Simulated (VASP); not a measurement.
# Nb (Im-3m) in VASP: further runs, part 2 of 2

VASP 6.6.1.

**4. Relaxation of cell and atoms, LDA**

This run uses another cell than the first one, of 18.43 Å³/atom.

INCAR

```
SYSTEM = Nb
PREC = Accurate
ENCUT = 500
EDIFF = 1E-7
ISMEAR = 0
SIGMA = 0.1
LREAL = .FALSE.
LASPH = .TRUE.
NELM = 120
ALGO = Normal
ISIF = 3
LWAVE = .FALSE.
LCHARG = .FALSE.
IBRION = 2
NSW = 100
EDIFFG = -0.05
GGA_COMPAT = .FALSE.
NELMIN = 4
```

KPOINTS

```
regular mesh
0
G
  8 8 8
  0 0 0
```

POSCAR

```
Nb
1.0
   -1.6639500000      1.6639500000      1.6639500000
    1.6639500000     -1.6639500000      1.6639500000
    1.6639500000      1.6639500000     -1.6639500000
Nb
1
Direct
    0.0000000000      0.0000000000      0.0000000000
```

Potentials or basis: VASP PAW LDA potentials, release 64 (Nb_sv).

On the command line:

```
cat potpaw_LDA.64/Nb_sv/POTCAR > POTCAR
mpirun -np 1 vasp_std > vasp.out
```

OUTCAR:

```text
SYSTEM = Nb
   PREC = Accurate
   ENCUT = 500
   EDIFF = 1E-7
   ISMEAR = 0
   LREAL = .FALSE.
   LASPH = .TRUE.
   NELM = 120
   ISIF = 3
   IBRION = 2
   NSW = 100
   EDIFFG = -0.05
   NELMIN = 4

 ion  position               nearest neighbor table
   1  0.000  0.000  0.000-

  LATTYP: Found a body centered cubic cell.
 ALAT       =     3.3279000000

  Lattice vectors:

 A1 = (  -1.6639500000,   1.6639500000,   1.6639500000)
 A2 = (   1.6639500000,  -1.6639500000,   1.6639500000)
 A3 = (   1.6639500000,   1.6639500000,  -1.6639500000)

Analysis of symmetry for initial positions (statically):
=====================================================================
 Subroutine PRICEL returns:
 Original cell was already a primitive cell.

 Routine SETGRP: Setting up the symmetry group for a
 body centered cubic supercell.

 Subroutine GETGRP returns: Found 48 space group operations
 (whereof 48 operations were pure point group operations)
 out of a pool of 48 trial point group operations.

The static configuration has the point symmetry O_h .

Analysis of symmetry for dynamics (positions and initial velocities):
=====================================================================
 Subroutine PRICEL returns:
 Original cell was already a primitive cell.

 Routine SETGRP: Setting up the symmetry group for a
 body centered cubic supercell.

 Subroutine GETGRP returns: Found 48 space group operations
 (whereof 48 operations were pure point group operations)
 out of a pool of 48 trial point group operations.

The dynamic configuration has the point symmetry O_h .

 Subroutine INISYM returns: Found 48 space group operations
 (whereof 48 operations are pure point group operations),
 and found     1 'primitive' translations

----------------------------------------------------------------------------------------

                                     Primitive cell

  volume of cell :      18.4281

  direct lattice vectors                    reciprocal lattice vectors
    -1.663950000  1.663950000  1.663950000     0.000000000  0.300489798  0.300489798
     1.663950000 -1.663950000  1.663950000     0.300489798  0.000000000  0.300489798
     1.663950000  1.663950000 -1.663950000     0.300489798  0.300489798  0.000000000

  length of vectors
     2.882045941  2.882045941  2.882045941     0.424956748  0.424956748  0.424956748

  position of ions in fractional coordinates (direct lattice)
     0.000000000  0.000000000  0.000000000

  ion indices of the primitive-cell ions
   primitive index   ion index
                 1           1

----------------------------------------------------------------------------------------

 KPOINTS: regular mesh

Automatic generation of k-mesh.
[... 48 lines left out ...]
   k-points           NKPTS =     29   k-points in BZ     NKDIM =     29   number of bands    NBANDS=     10
   number of dos      NEDOS =    301   number of ions     NIONS =      1
   total plane-waves  NPLWV =  13824
   dimension x,y,z NGX =    24 NGY =   24 NGZ =   24
   dimension x,y,z NGXF=    48 NGYF=   48 NGZF=   48
   ions per type =               1
   NGX,Y,Z   is equivalent  to a cutoff of  13.84, 13.84, 13.84 a.u.
   NGXF,Y,Z  is equivalent  to a cutoff of  27.69, 27.69, 27.69 a.u.
 SYSTEM =  Nb
   PREC   = accura    normal or accurate (medium, high low for compatibility)
   ISTART =      0    job   : 0-new  1-cont  2-samecut
   ICHARG =      2    charge: 1-file 2-atom 10-const
   ISPIN  =      1    spin polarized calculation?
   LNONCOLLINEAR =      F non collinear calculations
   LSORBIT =      F    spin-orbit coupling
   LASPH  =      T    aspherical Exc in radial PAW
   ENCUT  =  500.0 eV  36.75 Ry    6.06 a.u.   5.25  5.25  5.25*2*pi/ulx,y,z
   NELM   =    120;   NELMIN=  4; NELMDL= -5     # of ELM steps
   EDIFF  = 0.1E-06   stopping-criterion for ELM
   LREAL  =      F    real-space projection
   EDIFFG = -.5E-01   stopping-criterion for IOM
   NSW    =    100    number of steps for IOM
   IBRION =      2    ionic relax: 0-MD 1-quasi-New 2-CG
   NFREE  =      1    steps in history (QN), initial steepest desc. (CG)
   ISIF   =      3    stress and relaxation
   ISYM   =      2    0-nonsym 1-usesym 2-fastsym
   POTIM  = 0.5000    time-step for ionic-motion
   TEBEG  =    0.0;   TEEND  =   0.0 temperature during run
   PSTRESS=    0.0 pullay stress
   NELECT =      13.0000    total number of electrons
   NUPDOWN=      -1.0000    fix difference up-down
   EMIN   =  10.00;   EMAX   =-10.00  energy-range for DOS
   EFERMI =   0.00;   METHOD = LEGACY
   ISMEAR =     0;   SIGMA  =   0.10  broadening in eV -4-tet -1-fermi 0-gaus
   EFERMI_NEDOS =   21; number of points for ismear=-14 and -15
   IALGO  =     38    algorithm
   IMIX   =      4    mixing-type and parameters
     AMIX     =   0.40;   BMIX     =  1.00
     AMIX_MAG =   1.60;   BMIX_MAG =  1.00
  volume/ion in A,a.u.               =      18.43       124.36
  Fermi-wavevector in a.u.,A,eV,Ry     =   1.457345  2.753983 28.896790  2.123854
  Thomas-Fermi vector in A             =   2.574157
   LORBIT       =      0    0 simple, 1 ext, 2 COOP (PROOUT), +10 PAW based schemes
   GGA     = CA    functional components
   LHFCALC =     F    Hartree Fock is set to
   AEXX    =    0.0000 exact exchange contribution
   IVDW    =     0    specifies the selected vdW correction
   LEPSILON=     F    determine dielectric tensor
   LRPA    =     F    only Hartree local field effects (RPA)
 conjugate gradient relaxation of ions
 non-spin polarized calculation
 Gauss-broadening in eV      SIGMA  =   0.10
  energy-cutoff  :      500.00
  volume of cell :       18.43
 maximum number of plane-waves:       484
 NGX is ok and might be reduce to    24

--------------------------------------- Ionic step        1  -------------------------------------------

 number of electron      12.9999999 magnetization

 Free energy of the ion-electron system (eV)
  ---------------------------------------------------
  ext. energy  EPLUGINS =         0.00000000
  ---------------------------------------------------
  free energy    TOTEN  =       -11.23201416 eV

  energy without entropy =      -11.22504733  energy(sigma->0) =      -11.22853074

------------------------ aborting loop because EDIFF is reached ----------------------------------------

  FORCE on cell =-STRESS in cart. coord.  units (eV):
  Direction    XX          YY          ZZ          XY          YZ          ZX
  --------------------------------------------------------------------------------------
  -------------------------------------------------------------------------------------
  Total       -1.3827376     -1.3827376     -1.3827376      0.0000000     -0.0000000      0.0000000
  in kB     -120.2180097   -120.2180097   -120.2180097      0.0000000     -0.0000000      0.0000000
  external PRESSURE =    -120.2180097 kB  Pullay stress =       0.0000000 kB
[... 92 lines left out ...]
--------------------------------------- Ionic step        4  -------------------------------------------

 number of electron      13.0000001 magnetization

 Free energy of the ion-electron system (eV)
  ---------------------------------------------------
  ext. energy  EPLUGINS =         0.00000000
  ---------------------------------------------------
  free energy    TOTEN  =       -11.28056514 eV

  energy without entropy =      -11.27341803  energy(sigma->0) =      -11.27699159

 E-fermi :  11.4985     XC(G=0): -12.9545

 val. band max:       11.4915262347   @ k =   0.3750   0.2500   0.0000
 cond. band min:      11.5113287868   @ k =   0.2500   0.0000   0.0000
 fundamental gap:      0.0198025521
 Fermi energy:        11.4984767792

 k-point     1 :       0.0000    0.0000    0.0000
  band No.  band energies     occupation
      1     -42.4128      2.00000
      2     -17.7529      2.00000
      3     -17.7529      2.00000
      4     -17.7529      2.00000
      5       5.6356      2.00000
      6      11.9408      0.00000
      7      11.9408      0.00000
      8      11.9408      0.00000
      9      15.0017      0.00000
     10      15.0017      0.00000
[... 287 lines left out ...]
 k-point    24 :      -0.3750    0.3750    0.2500
  band No.  band energies     occupation
      1     -42.0468      2.00000
      2     -18.9263      2.00000
      3     -18.4699      2.00000
      4     -18.3322      2.00000
      5       9.1007      2.00000
      6       9.6572      2.00000
      7      12.5939      0.00000
      8      13.3936      0.00000
      9      16.3180      0.00000
     10      17.7929      0.00000

 [... further k-points ...]

------------------------ aborting loop because EDIFF is reached ----------------------------------------

  FORCE on cell =-STRESS in cart. coord.  units (eV):
  Direction    XX          YY          ZZ          XY          YZ          ZX
  --------------------------------------------------------------------------------------
  -------------------------------------------------------------------------------------
  Total       -0.0096352     -0.0096352     -0.0096352     -0.0000000     -0.0000000      0.0000000
  in kB       -0.8969071     -0.8969071     -0.8969071     -0.0000000     -0.0000000      0.0000000
  external PRESSURE =      -0.8969071 kB  Pullay stress =       0.0000000 kB
[... 16 lines left out ...]
  FREE ENERGIE OF THE ION-ELECTRON SYSTEM (eV)
  ---------------------------------------------------
  free  energy   TOTEN  =       -11.2805651448 eV

  energy  without entropy=      -11.2734180255  energy(sigma->0) =      -11.27699159

 reached required accuracy - stopping structural energy minimisation
```

Run time: 12 s. Hardware: 1 thread of Intel Xeon (Emerald Rapids), shared host; peak memory 0.14 GiB.

What came out:

```
Free energy                           : -11.2806 eV
Relaxed volume                        : 17.21 Å³/atom
Relaxed cell                          : a = 2.817 Å, b = 2.817 Å, c = 2.817 Å, α = 109.47°, β = 109.47°, γ = 109.47°
Space group after relaxing (to 0.1 Å) : Im-3m (No. 229)
Energy gained by relaxing             : 48.6 meV/atom
Ionic steps                           : 4
Pressure after relaxing               : -0.1 GPa
Band gap on the k mesh                : zero (an odd number of electrons rules out a gap without spin polarisation)
```

The path:
| step | energy change (eV) | largest force (eV/Å) | pressure (GPa) | volume (Å³) |
| --- | --- | --- | --- | --- |
| 1 | 0.0000 | 0.0000 | -12.02 | 18.43 |
| 2 | 0.1752 | 0.0000 | 36.13 | 14.98 |
| 3 | -0.0484 | 0.0000 | -0.62 | 17.26 |
| 4 | -0.0486 | 0.0000 | -0.09 | 17.21 |

Final structure:
```
CELL_PARAMETERS angstrom
-1.62650 1.62650 1.62650
1.62650 -1.62650 1.62650
1.62650 1.62650 -1.62650
ATOMIC_POSITIONS crystal
Nb 0.00000 0.00000 0.00000
```

**5. Overview**

| task | cell | k mesh | gap on the mesh (eV) | pressure (GPa) |
| --- | --- | --- | --- | --- |
| single point | a = 2.813 Å, angles 109.5°, 1 atom | 18 × 18 × 18 | none | -0.2 |
| single point | a = 2.882 Å, angles 109.5°, 1 atom | 8 × 8 × 8 | none | -12.0 |
| relaxation of cell and atoms | relaxed from a = 2.882 Å, angles 109.5°, 1 atom | 8 × 8 × 8 | none | -0.1 |

Alike in all rows: level LDA; potentials or basis VASP PAW LDA potentials, release 64 (Nb_sv); no spin polarisation; cutoff (eV) 500; smearing gaussian 0.1 eV.

Caveats: the cell stands under tension (at least some runs).

Total energies depend on the potentials used, so only differences within one code and one set of settings carry meaning.

The gap in the log of VASP goes by the Fermi energy; the results here count the filled bands.